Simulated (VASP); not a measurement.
# Li (Im-3m) in VASP: single point with r2SCAN

Aim: the single point of Li with r2SCAN.

Program: VASP 6.6.1. These are calculated values, not measurements. Logs are shortened: lines on timing, memory, paths and dates and some standing lists are left out, and cuts for length are marked.

**1. The cell of the first run**

The structure is cubic, space group Im-3m (No. 229). Conventional cell: a = 3.477 Å, b = 3.477 Å, c = 3.477 Å, α = 90.00°, β = 90.00°, γ = 90.00°. Li (site symmetry m-3m) has 14 Li at 3.01 to 3.48 Å within 4.0 Å.

**2. Single point, r2SCAN**

POSCAR reads:

```
Li
1.0
    3.0112357654     -0.0000000167     -0.0000000289
   -1.0037452394      2.8390203115     -0.0000000289
   -1.0037452394     -1.4195101141      2.4586637357
Li
1
Direct
    0.0000000000      0.0000000000      0.0000000000
```

INCAR.step1 reads:

```
SYSTEM = Li
PREC = Accurate
ENCUT = 830
ISMEAR = 0
SIGMA = 0.05
LREAL = .FALSE.
LASPH = .TRUE.
NELM = 120
NBANDS = 8
GGA = PE
ALGO = Normal
EDIFF = 1E-5
LWAVE = .TRUE.
LCHARG = .FALSE.
GGA_COMPAT = .FALSE.
```

INCAR.step2 reads:

```
SYSTEM = Li
PREC = Accurate
ENCUT = 830
EDIFF = 1E-6
ISMEAR = 0
SIGMA = 0.05
LREAL = .FALSE.
LASPH = .TRUE.
NELM = 120
ALGO = Normal
ISIF = 2
LWAVE = .FALSE.
LCHARG = .FALSE.
METAGGA = R2SCAN
LMIXTAU = .TRUE.
NBANDS = 8
ISTART = 1
GGA_COMPAT = .FALSE.
```

KPOINTS reads:

```
regular mesh
0
G
  7 7 7
  0 0 0
```

Potentials or basis: VASP PAW PBE potentials, release 64 (Li_sv).

Launch:

```
$ cat potpaw_PBE.64/Li_sv/POTCAR > POTCAR
$ cp INCAR.step1 INCAR
$ mpirun -np 1 vasp_std > vasp.out
$ cp INCAR.step2 INCAR
$ mpirun -np 1 vasp_std > vasp.out
```

OUTCAR:

```text
SYSTEM = Li
   PREC = Accurate
   ENCUT = 830
   EDIFF = 1E-6
   ISMEAR = 0
   LREAL = .FALSE.
   LASPH = .TRUE.
   NELM = 120
   ISIF = 2
   METAGGA = R2SCAN
   ISTART = 1

 ion  position               nearest neighbor table
   1  0.000  0.000  0.000-

  LATTYP: Found a body centered cubic cell.
 ALAT       =     3.4770755595

  Lattice vectors:

 A1 = (   3.0112357654,  -0.0000000167,  -0.0000000289)
 A2 = (  -1.0037452394,   2.8390203115,  -0.0000000289)
 A3 = (  -1.0037452394,  -1.4195101141,   2.4586637357)

Analysis of symmetry for initial positions (statically):
=====================================================================
 Subroutine PRICEL returns:
 Original cell was already a primitive cell.

 Routine SETGRP: Setting up the symmetry group for a
 body centered cubic supercell.

 Subroutine GETGRP returns: Found 48 space group operations
 (whereof 48 operations were pure point group operations)
 out of a pool of 48 trial point group operations.

The static configuration has the point symmetry O_h .

Analysis of symmetry for dynamics (positions and initial velocities):
=====================================================================
 Subroutine PRICEL returns:
 Original cell was already a primitive cell.

 Routine SETGRP: Setting up the symmetry group for a
 body centered cubic supercell.

 Subroutine GETGRP returns: Found 48 space group operations
 (whereof 48 operations were pure point group operations)
 out of a pool of 48 trial point group operations.

The dynamic configuration has the point symmetry O_h .

 Subroutine INISYM returns: Found 48 space group operations
 (whereof 48 operations are pure point group operations),
 and found     1 'primitive' translations

----------------------------------------------------------------------------------------

                                     Primitive cell

  volume of cell :      21.0190

  direct lattice vectors                    reciprocal lattice vectors
     3.011235765 -0.000000017 -0.000000029     0.332089576  0.117411395  0.203362496
    -1.003745239  2.839020312 -0.000000029     0.000000004  0.352234186  0.203362496
    -1.003745239 -1.419510114  2.458663736     0.000000004  0.000000006  0.406725002

  length of vectors
     3.011235765  3.011235765  3.011235765     0.406725002  0.406725002  0.406725002

  position of ions in fractional coordinates (direct lattice)
     0.000000000  0.000000000  0.000000000

  ion indices of the primitive-cell ions
[... 70 lines left out ...]
   LREAL  =      F    real-space projection
   EDIFFG = 0.1E-04   stopping-criterion for IOM
   NSW    =      0    number of steps for IOM
   IBRION =     -1    ionic relax: 0-MD 1-quasi-New 2-CG
   NFREE  =      0    steps in history (QN), initial steepest desc. (CG)
   ISIF   =      2    stress and relaxation
   ISYM   =      2    0-nonsym 1-usesym 2-fastsym
   POTIM  = 0.5000    time-step for ionic-motion
   TEBEG  =    0.0;   TEEND  =   0.0 temperature during run
   PSTRESS=    0.0 pullay stress
   NELECT =       3.0000    total number of electrons
   NUPDOWN=      -1.0000    fix difference up-down
   EMIN   =  10.00;   EMAX   =-10.00  energy-range for DOS
   EFERMI =   0.00;   METHOD = LEGACY
   ISMEAR =     0;   SIGMA  =   0.05  broadening in eV -4-tet -1-fermi 0-gaus
   EFERMI_NEDOS =   21; number of points for ismear=-14 and -15
   IALGO  =     38    algorithm
   IMIX   =      4    mixing-type and parameters
     AMIX     =   0.40;   BMIX     =  1.00
     AMIX_MAG =   1.60;   BMIX_MAG =  1.00
  volume/ion in A,a.u.               =      21.02       141.84
  Fermi-wavevector in a.u.,A,eV,Ry     =   0.855548  1.616752  9.958956  0.731963
  Thomas-Fermi vector in A             =   1.972314
   LORBIT       =      0    0 simple, 1 ext, 2 COOP (PROOUT), +10 PAW based schemes
   METAGGA = R2SCAN    functional components
   LHFCALC =     F    Hartree Fock is set to
   AEXX    =    0.0000 exact exchange contribution
   IVDW    =     0    specifies the selected vdW correction
   LEPSILON=     F    determine dielectric tensor
   LRPA    =     F    only Hartree local field effects (RPA)
 non-spin polarized calculation
 Gauss-broadening in eV      SIGMA  =   0.05
  energy-cutoff  :      830.00
  volume of cell :       21.02
 maximum number of plane-waves:      1157
   NGX = 15   NGY = 15   NGZ = 15

 number of electron       3.0000002 magnetization

 Free energy of the ion-electron system (eV)
  ---------------------------------------------------
  ext. energy  EPLUGINS =         0.00000000
  ---------------------------------------------------
  free energy    TOTEN  =        -2.38413742 eV

  energy without entropy =       -2.38263812  energy(sigma->0) =       -2.38338777

 E-fermi :   0.4963     XC(G=0):  -7.3535

 val. band max:        0.4701249595   @ k =  -0.2857   0.4286   0.1429
 cond. band min:       0.7347445392   @ k =  -0.4286   0.4286   0.1429
 fundamental gap:      0.2646195797
 Fermi energy:         0.4963442684

 k-point     1 :       0.0000    0.0000    0.0000
  band No.  band energies     occupation
      1     -47.5856      2.00000
      2      -3.2998      2.00000
      3      16.4285      0.00000
      4      16.4285      0.00000
      5      16.4285      0.00000
      6      20.6224      0.00000
      7      20.6224      0.00000
      8      20.6224      0.00000
[... 199 lines left out ...]
 k-point    20 :      -0.4286    0.4286    0.4286
  band No.  band energies     occupation
      1     -47.5569      2.00000
      2       4.4309      0.00000
      3       6.7341      0.00000
      4       6.7341      0.00000
      5       8.8584      0.00000
      6      10.9438      0.00000
      7      15.1645      0.00000
      8      28.7574      0.00000

------------------------ aborting loop because EDIFF is reached ----------------------------------------

  FORCE on cell =-STRESS in cart. coord.  units (eV):
  Direction    XX          YY          ZZ          XY          YZ          ZX
  --------------------------------------------------------------------------------------
  -------------------------------------------------------------------------------------
  Total       -0.0145386     -0.0145386     -0.0145386      0.0000000      0.0000000     -0.0000000
  in kB       -1.1082035     -1.1082035     -1.1082035      0.0000000      0.0000000     -0.0000000
  external PRESSURE =      -1.1082035 kB  Pullay stress =       0.0000000 kB

 VOLUME and BASIS-vectors are now :
 -----------------------------------------------------------------------------
  energy-cutoff  :      830.00
  volume of cell :       21.02
      direct lattice vectors                 reciprocal lattice vectors
     3.011235765 -0.000000017 -0.000000029     0.332089576  0.117411395  0.203362496
    -1.003745239  2.839020312 -0.000000029     0.000000004  0.352234186  0.203362496
    -1.003745239 -1.419510114  2.458663736     0.000000004  0.000000006  0.406725002

 POSITION                                       TOTAL-FORCE (eV/Angst)
 -----------------------------------------------------------------------------------
      0.00000      0.00000      0.00000        -0.000000      0.000000      0.000000
 -----------------------------------------------------------------------------------
    total drift:                               -0.000000      0.000000     -0.000000

  FREE ENERGIE OF THE ION-ELECTRON SYSTEM (eV)
  ---------------------------------------------------
  free  energy   TOTEN  =        -2.3841374225 eV

  energy  without entropy=       -2.3826381191  energy(sigma->0) =       -2.38338777
```

OSZICAR.step1:

```text
N       E                     dE             d eps       ncg     rms          rms(c)
DAV:   1     0.950856148061E+00    0.95086E+00   -0.92899E+02   320   0.354E+02
DAV:   2    -0.186106099461E+01   -0.28119E+01   -0.27651E+01   488   0.419E+01
DAV:   3    -0.190510420935E+01   -0.44043E-01   -0.44043E-01   352   0.527E+00
DAV:   4    -0.190670755034E+01   -0.16033E-02   -0.16033E-02   488   0.573E-01
DAV:   5    -0.190670840527E+01   -0.85494E-06   -0.85495E-06   352   0.210E-02    0.249E-01
DAV:   6    -0.190562622825E+01    0.10822E-02   -0.27179E-04   528   0.650E-02    0.141E-01
DAV:   7    -0.190509770566E+01    0.52852E-03   -0.61695E-04   480   0.102E-01    0.254E-02
DAV:   8    -0.190509549320E+01    0.22125E-05   -0.59000E-06   360   0.223E-02
   1 F= -.19050955E+01 E0= -.19043458E+01  d E =-.149930E-02
```

Wall time 48 s (1 thread of Intel Xeon 8481C, shared host); peak memory 0.15 GiB.

Results:

- Free energy: -2.3841 eV
- Pressure: -0.1 GPa
- Band gap on the k mesh: zero (an odd number of electrons rules out a gap without spin polarisation)

Caveat: the k points lie up to 0.37 Å⁻¹ apart, too coarse for converged energies and pressures of a metal; the PAW data sets were made with another functional, which shifts forces and pressure a little.

The gap in the log of VASP goes by the Fermi energy; the results here count the filled bands.